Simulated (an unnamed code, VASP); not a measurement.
**Two plane-wave programs on SiC5**

The input INCAR:

```
SYSTEM = SiC5
PREC = Accurate
ENCUT = 1300
EDIFF = 1E-6
ISMEAR = 0
SIGMA = 0.1
LREAL = .FALSE.
LASPH = .TRUE.
NELM = 200
ALGO = Normal
ISIF = 2
LWAVE = .FALSE.
LCHARG = .FALSE.
ISPIN = 2
MAGMOM = 0 1 1 1 1 1
LORBIT = 11
GGA = PE
NBANDS = 25
GGA_COMPAT = .FALSE.
```

The input KPOINTS:

```
regular mesh
0
G
  6 6 4
  0 0 0
```

File POSCAR:

```
SiC5
1.0
    3.5850644920      0.0000000000      0.0000000000
   -1.7925322460      3.1047569242      0.0000000000
    0.0000000000      0.0000000000      7.4364509378
Si C
1 5
Direct
    0.0000000000      0.0000000000      0.5000000000
    0.3333333333      0.6666666667      0.5000000000
    0.0000000000      0.7746795231      0.0000000000
    0.7746795231      0.0000000000      0.0000000000
    0.2253204769      0.2253204769      0.0000000000
    0.6666666667      0.3333333333      0.5000000000
```

Input for the unnamed code:

```yaml
crystal:
  lattice:
    - [3.585064492, 0.0, 0.0]
    - [-1.792532246, 3.1047569242, 0.0]
    - [0.0, 0.0, 7.4364509378]
  atoms:
    - { symbol: Si, position: [0.0, 0.0, 0.5] }
    - { symbol: C, position: [0.3333333333, 0.6666666667, 0.5], spin: 1.0 }
    - { symbol: C, position: [0.0, 0.7746795231, 0.0], spin: 1.0 }
    - { symbol: C, position: [0.7746795231, 0.0, 0.0], spin: 1.0 }
    - { symbol: C, position: [0.2253204769, 0.2253204769, 0.0], spin: 1.0 }
    - { symbol: C, position: [0.6666666667, 0.3333333333, 0.5], spin: 1.0 }
basis:
  ecutwfc: 420
kpoints:
  mp_grid: { grid: [6, 6, 4] }
hamiltonian:
  xc: pbe
scf:
  occupations: { method: gaussian, width: 0.1 }
  lower_state_search: "off"
output:
  forces: true
  stress: true
  eigenvalues: true
  populations: true
magnetization:
  spin_polarized: true
```

Change from the starting cell: species swapped into the MgAu5 type (P-62m, No. 189).

Alike in both runs: task single point; functional PBE; k mesh 6 × 6 × 4; occupations gaussian, width 0.1 eV; collinear spin.

```csv
,VASP,unnamed code
version,VASP 6.6.1,unnamed code
potentials or method,"VASP PAW PBE potentials, release 64 (Si, C_h)","scalar-relativistic, plane waves, PAW"
plane-wave cutoff (eV),1300,420
valence electrons in the cell,24,24
```

VASP gave:

| Property | Result |
| --- | --- |
| gap on the k mesh at the Fermi level (eV) | none |
| pressure (GPa) | 0.0 |
| traceless stress, the component that is largest in VASP (GPa) | 0.21 |
| rms of the force components (eV/Å) | 0.014 |
| net moment per atom (μB) | 0.04 |
| size of the moment on the site where the two differ most (μB) | 0.04 |

Question: What did the unnamed code give for the same quantities?

Answer: gap on the k mesh at the Fermi level (eV): none; pressure (GPa): 0.0; traceless stress, the component that is largest in VASP (GPa): 0.22; rms of the force components (eV/Å): 0.017; net moment per atom (μB): 0.04; size of the moment on the site where the two differ most (μB): 0.04.

Site moments also hang on the region over which each program counts them. Atom by atom the forces differ by 0.002 eV/Å (rms over components). A gap of «none» marks a metal or a gap that the smearing closes. The unnamed code's warnings: seeded moment not kept.

How long it took:

|  | unnamed code | VASP |
| --- | --- | --- |
| wall time | 20 s | not given |
| run on | 1 thread | 1 core |
| processor | Intel Xeon at 2.7 GHz | AMD EPYC 9R45 (Zen 5) |
| launch command | `dft run input.yaml --threads 1 --pin off --max-ram 2560MiB --backend cpu --events-out ev --progress --plain --runs-dir out` | `mpirun -np 1 vasp_std > vasp.out` |

Each time is that of a single run on a shared host, so it is rough. A run may also have computed things that aren't shown. The unnamed code was a development build. These times show the scale of the cost.
